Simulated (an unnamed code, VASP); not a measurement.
# BaY2 in VASP and in the unnamed code

```
Ba Y
1.0
     6.20442    0.00000    0.00000
    -3.10221    5.37319    0.00000
     0.00000    0.00000    3.79942
Ba Y
1 2
Direct
  0.00000 0.00000 0.00000
  0.66667 0.33333 0.66667
  0.33333 0.66667 0.33333
```

Alike in both runs: task single point; functional PBE; k mesh 3 × 3 × 4; occupations gaussian, width 0.1 eV; no spin polarisation.

|  | VASP | unnamed code |
| --- | --- | --- |
| version | VASP 6.6.1 | unnamed code |
| potentials or method | VASP PAW PBE potentials, release 64 (Ba_sv, Y_sv) | scalar-relativistic, plane waves, PAW |
| plane-wave cutoff (eV) | 520 | 420 |
| valence electrons in the cell | 32 | 32 |

The unnamed code gave:

* gap on the k mesh at the Fermi level (eV): none
* pressure (GPa): -1.8
* traceless stress, the component that is largest in VASP (GPa): -1.19
* rms of the force components (eV/Å): 0.017

Task: What did VASP give for the same quantities?

Result: gap on the k mesh at the Fermi level (eV): none; pressure (GPa): -1.8; traceless stress, the component that is largest in VASP (GPa): -1.18; rms of the force components (eV/Å): 0.012.

Atom by atom the forces differ by 0.005 eV/Å (rms over components). A gap of «none» marks a metal or a gap that the smearing closes. The functional is the same, so the differences come from potentials, cutoffs and numerics.

The k mesh is coarse, so the values compare programs but aren't converged. Spin-orbit coupling is off throughout.

Time and hardware:

|  | VASP | unnamed code |
| --- | --- | --- |
| wall time | not given | 5 s |
| run on | 1 core | 1 thread |
| processor | AMD EPYC 9R45 (Zen 5) | Arm Neoverse N1 |
| launch command | `mpirun -np 1 vasp_std > vasp.out` | `dft run input.yaml --threads 1 --pin off --max-ram 2560MiB --backend cpu --events-out ev --progress --plain --runs-dir out` |

Each run was timed once on a host shared with other jobs, which can slow it. A run may also have computed things that aren't shown. The unnamed code was a development build. These times show the scale of the cost.
